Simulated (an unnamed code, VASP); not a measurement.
**One calculation of AlAs, two programs**

File INCAR:

```
  ALGO = Normal
  EDIFF = 1E-6
  ENCUT = 500
  GGA = PE
  GGA_COMPAT = False
  ISIF = 2
  ISMEAR = 0
  LASPH = True
  LCHARG = False
  LREAL = False
  LWAVE = False
  NBANDS = 11
  NELM = 120
  PREC = Accurate
  SIGMA = 0.05
```

Contents of KPOINTS:

```
k-points
0
Gamma
  8 8 8
```

POSCAR

```
AlAs
1.0
    0.0000000000      2.7920919508      2.7920919508
    2.7920919508      0.0000000000      2.7920919508
    2.7920919508      2.7920919508      0.0000000000
Al As
1 1
Direct
    0.0000000000      0.0000000000      0.0000000000
    0.7500000000      0.7500000000      0.7500000000
```

Input for the unnamed code:

```yaml
crystal:
  lattice:
    - [0.0, 2.7920919508, 2.7920919508]
    - [2.7920919508, 0.0, 2.7920919508]
    - [2.7920919508, 2.7920919508, 0.0]
  atoms:
    - { symbol: Al, position: [0.0, 0.0, 0.0] }
    - { symbol: As, position: [0.75, 0.75, 0.75] }
basis:
  ecutwfc: 420
kpoints:
  mp_grid: { grid: [8, 8, 8] }
hamiltonian:
  xc: pbe
  pseudopotentials: { kind: paw, paw: { folder: soft_1 } }
scf:
  occupations: { method: gaussian, width: 0.05 }
output:
  forces: true
  stress: true
  eigenvalues: true
```

Change from the starting cell: mode 4 frozen in at +0.000 Å, equal normal strain along x, y and z -0.0250.

Alike in both runs: task single point; functional PBE; k mesh 8 × 8 × 8; occupations gaussian, width 0.05 eV; no spin polarisation.

|  | VASP | unnamed code |
| --- | --- | --- |
| version | VASP 6.6.1 | unnamed code |
| potentials or method | VASP PAW PBE potentials, release 64 (Al, As), cutoff 500 eV | scalar-relativistic, plane waves, PAW |
| valence electrons in the cell | 8 | 18 |

The unnamed code gave:

| Property | Result |
| --- | --- |
| gap on the k mesh at the Fermi level (eV) | 1.37 |
| least direct gap on the mesh (eV) | 2.38 |
| pressure (GPa) | 6.0 |

Problem. What did VASP give for the same quantities?

Solution. gap on the k mesh at the Fermi level (eV): 1.36; least direct gap on the mesh (eV): 2.39; pressure (GPa): 6.3.

The functional is the same, so the differences come from potentials, cutoffs and numerics. VASP's potentials hold 8 valence electrons a cell and the unnamed code's 18, so a difference there can come from the potentials and not from the codes.

How long it took:

|  | unnamed code | VASP |
| --- | --- | --- |
| wall time | 3.3 s | not given |
| run on | 1 thread | 1 core |
| processor | Arm Neoverse N1 | Intel Xeon 6975P-C (Granite Rapids) |
| launch command | `dft run input.yaml --threads 1 --pin off --max-ram 2048MiB --backend cpu --events-out ev --progress --plain --runs-dir out` | `mpirun -np 1 vasp_std > vasp.out` |

Each time is that of a single run on a shared host, so it is rough. A time includes anything else that the run computed. The unnamed code was a development build.
